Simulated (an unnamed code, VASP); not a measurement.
HfO2 in VASP and in the unnamed code

```
Hf O
1.0
     3.57682    0.00000    0.00000
     0.00000    3.57682    0.00000
     0.00000    0.00000    5.20267
Hf O
2 4
Direct
  0.50000 0.50000 0.50000
  0.00000 0.00000 0.00000
  0.00000 0.48167 0.70730
  0.50000 0.98167 0.81497
  0.50000 0.98167 0.31497
  0.00000 0.48167 0.20730
```

Change from the starting cell: all O atoms moved +0.087 Å, as atom 3 towards its neighbour atom 2 (Hf) at 2.387 Å.

Alike in both runs: task single point; functional r2SCAN; k mesh 6 × 6 × 6; occupations gaussian, width 0.05 eV; no spin polarisation.

|  | VASP | unnamed code |
| --- | --- | --- |
| version | VASP 6.6.1 | unnamed code |
| potentials or method | VASP PAW PBE potentials, release 64 (Hf_pv, O) | scalar-relativistic, plane waves, PAW |
| plane-wave cutoff (eV) | 520 | 500 |
| valence electrons in the cell | 44 | 76 |

|  | VASP | unnamed code | unnamed code less VASP |
| --- | --- | --- | --- |
| gap on the k mesh at the Fermi level (eV) | 5.26 | 5.28 | +0.022 |
| least direct gap on the mesh (eV) | 5.31 | 5.33 | +0.015 |
| pressure (GPa) | -2.6 | 0.9 | +3.52 |
| traceless stress, the component that is largest in VASP (GPa) | 0.62 | 0.69 | +0.066 |
| rms of the force components (eV/Å) | 0.405 | 0.415 | +0.0092 |

VASP's potentials were made for PBE, not for r2SCAN. Atom by atom the forces differ by 0.032 eV/Å (rms over components). VASP's potentials hold 44 valence electrons a cell and the unnamed code's 76, so a difference there can come from the potentials and not from the codes.

Neither program's run includes spin-orbit coupling.

Time and hardware:

|  | VASP | unnamed code |
| --- | --- | --- |
| wall time | not given | 126 s |
| run on | 1 core | 1 thread |
| processor | AMD EPYC 7571 | Intel Xeon at 2.5 GHz (Skylake/Cascade Lake) |
| launch command | `mpirun -np 1 vasp_std > vasp.out` | `dft run input.yaml --threads 1 --pin off --max-ram 2560MiB --backend cpu --events-out ev --progress --plain --runs-dir out` |

Each run was timed once on a host shared with other jobs, which can slow it. A time includes anything else that the run computed. The unnamed code was a development build.
